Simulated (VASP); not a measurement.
# Sb (Pm-3m) in VASP: a series of runs, part 2 of 2

VASP 6.6.1. The steps go on from the part before.

## 3. Relaxation of cell and atoms, PBE

This run uses another cell than the first one, of 24.30 Å³/atom, 0.764 times its volume.

INCAR reads:

```
SYSTEM = Sb
  ALGO = Normal
  EDIFF = 1E-7
  EDIFFG = -0.005
  ENCUT = 600
  GGA = PE
  IBRION = 2
  ISIF = 3
  ISMEAR = -1
  LASPH = .True.
  LCHARG = .False.
  LREAL = .False.
  LWAVE = .False.
  NELM = 60
  NSW = 100
  PREC = Accurate
  SIGMA = 0.05
```

KPOINTS reads:

```
k-points
0
Gamma
  13 13 13
  0 0 0
```

POSCAR reads:

```
Sb
1.0
    2.8964312960      0.0000000000      0.0000000000
    0.0000000000      2.8964312960      0.0000000000
    0.0000000000      0.0000000000      2.8964312960
Sb
1
Direct
    0.0000000000      0.0000000000      0.0000000000
```

Potentials or basis: VASP PAW PBE potentials, release 64 (Sb).

Started as:

```
$ cat potpaw_PBE.64/Sb/POTCAR > POTCAR
$ mpirun -np 1 vasp_std > vasp.out
```

OUTCAR:

```text
SYSTEM = Sb
   EDIFF = 1E-7
   EDIFFG = -0.005
   ENCUT = 600
   GGA = PE
   IBRION = 2
   ISIF = 3
   ISMEAR = -1
   LASPH = .True.
   LREAL = .False.
   NELM = 60
   NSW = 100
   PREC = Accurate

 ion  position               nearest neighbor table
   1  0.000  0.000  0.000-

  LATTYP: Found a simple cubic cell.
 ALAT       =     2.8964312960

  Lattice vectors:

 A1 = (   2.8964312960,   0.0000000000,   0.0000000000)
 A2 = (   0.0000000000,   2.8964312960,   0.0000000000)
 A3 = (   0.0000000000,   0.0000000000,   2.8964312960)

Analysis of symmetry for initial positions (statically):
=====================================================================
 Subroutine PRICEL returns:
 Original cell was already a primitive cell.

 Routine SETGRP: Setting up the symmetry group for a
 simple cubic supercell.

 Subroutine GETGRP returns: Found 48 space group operations
 (whereof 48 operations were pure point group operations)
 out of a pool of 48 trial point group operations.

The static configuration has the point symmetry O_h .

Analysis of symmetry for dynamics (positions and initial velocities):
=====================================================================
 Subroutine PRICEL returns:
 Original cell was already a primitive cell.

 Routine SETGRP: Setting up the symmetry group for a
 simple cubic supercell.

 Subroutine GETGRP returns: Found 48 space group operations
 (whereof 48 operations were pure point group operations)
 out of a pool of 48 trial point group operations.

The dynamic configuration has the point symmetry O_h .

 Subroutine INISYM returns: Found 48 space group operations
 (whereof 48 operations are pure point group operations),
 and found     1 'primitive' translations

----------------------------------------------------------------------------------------

                                     Primitive cell

  volume of cell :      24.2991

  direct lattice vectors                    reciprocal lattice vectors
     2.896431296  0.000000000  0.000000000     0.345252450  0.000000000  0.000000000
     0.000000000  2.896431296  0.000000000     0.000000000  0.345252450  0.000000000
     0.000000000  0.000000000  2.896431296     0.000000000  0.000000000  0.345252450

  length of vectors
     2.896431296  2.896431296  2.896431296     0.345252450  0.345252450  0.345252450

  position of ions in fractional coordinates (direct lattice)
     0.000000000  0.000000000  0.000000000

  ion indices of the primitive-cell ions
   primitive index   ion index
                 1           1

----------------------------------------------------------------------------------------

 KPOINTS: k-points

Automatic generation of k-mesh.
 Grid dimensions read from file:
 generate k-points for:   13   13   13

 Generating k-lattice:

  Cartesian coordinates                     Fractional coordinates (reciprocal lattice)
     0.026557881  0.000000000  0.000000000     0.076923077  0.000000000  0.000000000
     0.000000000  0.026557881  0.000000000     0.000000000  0.076923077  0.000000000
     0.000000000  0.000000000  0.026557881     0.000000000  0.000000000  0.076923077

  Length of vectors
     0.026557881  0.026557881  0.026557881

  Shift w.r.t. Gamma in fractional coordinates (k-lattice)
     0.000000000  0.000000000  0.000000000

 Subroutine IBZKPT returns following result:
 ===========================================

 Found     84 irreducible k-points:

 Following reciprocal coordinates:
            Coordinates               Weight
  0.000000  0.000000  0.000000      1.000000
  0.076923  0.000000  0.000000      6.000000
  0.153846  0.000000  0.000000      6.000000
  0.230769  0.000000  0.000000      6.000000
  0.307692  0.000000  0.000000      6.000000
  0.384615  0.000000  0.000000      6.000000
[... 16 lines left out ...]
  0.307692  0.307692  0.000000     12.000000
  0.384615  0.307692  0.000000     24.000000
 [... further k-points ...]
   k-points           NKPTS =     84   k-points in BZ     NKDIM =     84   number of bands    NBANDS=      6
   number of dos      NEDOS =    301   number of ions     NIONS =      1
   total plane-waves  NPLWV =  13824
   dimension x,y,z NGX =    24 NGY =   24 NGZ =   24
   dimension x,y,z NGXF=    48 NGYF=   48 NGZF=   48
   ions per type =               1
   NGX,Y,Z   is equivalent  to a cutoff of  13.78, 13.78, 13.78 a.u.
   NGXF,Y,Z  is equivalent  to a cutoff of  27.55, 27.55, 27.55 a.u.
 SYSTEM =  Sb
   PREC   = accura    normal or accurate (medium, high low for compatibility)
   ISTART =      0    job   : 0-new  1-cont  2-samecut
   ICHARG =      2    charge: 1-file 2-atom 10-const
   ISPIN  =      1    spin polarized calculation?
   LNONCOLLINEAR =      F non collinear calculations
   LSORBIT =      F    spin-orbit coupling
   LASPH  =      T    aspherical Exc in radial PAW
   ENCUT  =  600.0 eV  44.10 Ry    6.64 a.u.   5.78  5.78  5.78*2*pi/ulx,y,z
   NELM   =     60;   NELMIN=  2; NELMDL= -5     # of ELM steps
   EDIFF  = 0.1E-06   stopping-criterion for ELM
   LREAL  =      F    real-space projection
   EDIFFG = -.5E-02   stopping-criterion for IOM
   NSW    =    100    number of steps for IOM
   IBRION =      2    ionic relax: 0-MD 1-quasi-New 2-CG
   NFREE  =      1    steps in history (QN), initial steepest desc. (CG)
   ISIF   =      3    stress and relaxation
   ISYM   =      2    0-nonsym 1-usesym 2-fastsym
   POTIM  = 0.5000    time-step for ionic-motion
   TEBEG  =    0.0;   TEEND  =   0.0 temperature during run
   PSTRESS=    0.0 pullay stress
   NELECT =       5.0000    total number of electrons
   NUPDOWN=      -1.0000    fix difference up-down
   EMIN   =  10.00;   EMAX   =-10.00  energy-range for DOS
   EFERMI =   0.00;   METHOD = LEGACY
   ISMEAR =    -1;   SIGMA  =   0.05  broadening in eV -4-tet -1-fermi 0-gaus
   EFERMI_NEDOS =   21; number of points for ismear=-14 and -15
   IALGO  =     38    algorithm
   IMIX   =      4    mixing-type and parameters
     AMIX     =   0.40;   BMIX     =  1.00
     AMIX_MAG =   1.60;   BMIX_MAG =  1.00
  volume/ion in A,a.u.               =      24.30       163.98
  Fermi-wavevector in a.u.,A,eV,Ry     =   0.966499  1.826419 12.709490  0.934121
  Thomas-Fermi vector in A             =   2.096306
   LORBIT       =      0    0 simple, 1 ext, 2 COOP (PROOUT), +10 PAW based schemes
   GGA     = PE    functional components
   LHFCALC =     F    Hartree Fock is set to
   AEXX    =    0.0000 exact exchange contribution
   IVDW    =     0    specifies the selected vdW correction
   LEPSILON=     F    determine dielectric tensor
   LRPA    =     F    only Hartree local field effects (RPA)
 conjugate gradient relaxation of ions
 non-spin polarized calculation
  energy-cutoff  :      600.00
  volume of cell :       24.30
 maximum number of plane-waves:       837
 NGX is ok and might be reduce to    24
   NGX = 11   NGY = 11   NGZ = 11

--------------------------------------- Ionic step        1  -------------------------------------------

 number of electron       5.0000000 magnetization

 Free energy of the ion-electron system (eV)
  ---------------------------------------------------
  ext. energy  EPLUGINS =         0.00000000
  ---------------------------------------------------
  free energy    TOTEN  =        -3.81893569 eV

  energy without entropy =       -3.81591524  energy(sigma->0) =       -3.81742547

 E-fermi :  10.0391     XC(G=0): -10.5246

 val. band max:       10.0058702856   @ k =   0.4615   0.3846   0.3846
 cond. band min:      10.1937809514   @ k =   0.3077   0.3077   0.3077
 fundamental gap:      0.1879106658
 Fermi energy:        10.0390528297

 k-point     1 :       0.0000    0.0000    0.0000
  band No.  band energies     occupation
      1      -4.1785      2.00000
      2      13.7694      0.00000
      3      13.7694      0.00000
      4      13.7694      0.00000
      5      17.1380      0.00000
      6      17.1380      0.00000
[... 534 lines left out ...]
  energy  without entropy=       -4.1036647110  energy(sigma->0) =       -4.10502236

--------------------------------------- Ionic step        4  -------------------------------------------

 number of electron       4.9999999 magnetization

 Free energy of the ion-electron system (eV)
  ---------------------------------------------------
  ext. energy  EPLUGINS =         0.00000000
  ---------------------------------------------------
  free energy    TOTEN  =        -4.10648805 eV

  energy without entropy =       -4.10380807  energy(sigma->0) =       -4.10514806

 E-fermi :   7.1292     XC(G=0):  -9.6012

 val. band max:        7.0947068883   @ k =   0.3077   0.2308   0.1538
 cond. band min:       7.2127432232   @ k =   0.3077   0.2308   0.2308
 fundamental gap:      0.1180363349
 Fermi energy:         7.1292231471

 k-point     1 :       0.0000    0.0000    0.0000
  band No.  band energies     occupation
      1      -5.2790      2.00000
      2      10.3179      0.00000
      3      10.3179      0.00000
      4      10.3179      0.00000
      5      13.9785      0.00000
      6      13.9785      0.00000
[... 235 lines left out ...]
  FREE ENERGIE OF THE ION-ELECTRON SYSTEM (eV)
  ---------------------------------------------------
  free  energy   TOTEN  =        -4.1064880547 eV

  energy  without entropy=       -4.1038080750  energy(sigma->0) =       -4.10514806

 reached required accuracy - stopping structural energy minimisation
```

CONTCAR:

```text
Sb
   1.00000000000000
     3.1070939371795929   -0.0000000000000000    0.0000000000000000
    -0.0000000000000000    3.1070939371795929    0.0000000000000000
    -0.0000000000000000   -0.0000000000000000    3.1070939371795929
  Sb
     1
Direct
     0.0000000000000000    0.0000000000000000    0.0000000000000000

  0.00000000E+00  0.00000000E+00  0.00000000E+00
```

Wall time 10 s (1 thread of Intel Xeon 6975P-C (Granite Rapids), shared host); peak memory 0.15 GiB.

Results:

* Free energy: -4.1065 eV
* Relaxed volume: 30.00 Å³/atom
* Relaxed cell: a = 3.107 Å, b = 3.107 Å, c = 3.107 Å, α = 90.00°, β = 90.00°, γ = 90.00°
* Space group after relaxing (to 0.05 Å): Pm-3m (No. 221)
* Energy gained by relaxing: 287.6 meV/atom
* Ionic steps: 4
* Pressure after relaxing: 0.0 GPa

The path:
```csv
step,energy change (eV),largest force (eV/Å),pressure (GPa),volume (Å³)
1,0.0000,0.0000,19.64,24.30
2,-0.1227,0.0000,-6.91,36.35
3,-0.2874,0.0000,-0.25,30.12
4,-0.2876,0.0000,-0.02,30.00
```

Final structure:
```xyz
1
Lattice="3.1071 0.0000 0.0000 0.0000 3.1071 0.0000 0.0000 0.0000 3.1071" Properties=species:S:1:pos:R:3 pbc="T T T"
Sb    0.0000    0.0000    0.0000
```

Caveat: the volume moved by over 15 % at a fixed basis, so the end points are rough; spin-orbit coupling is left out, which moves the levels of the heavy elements.
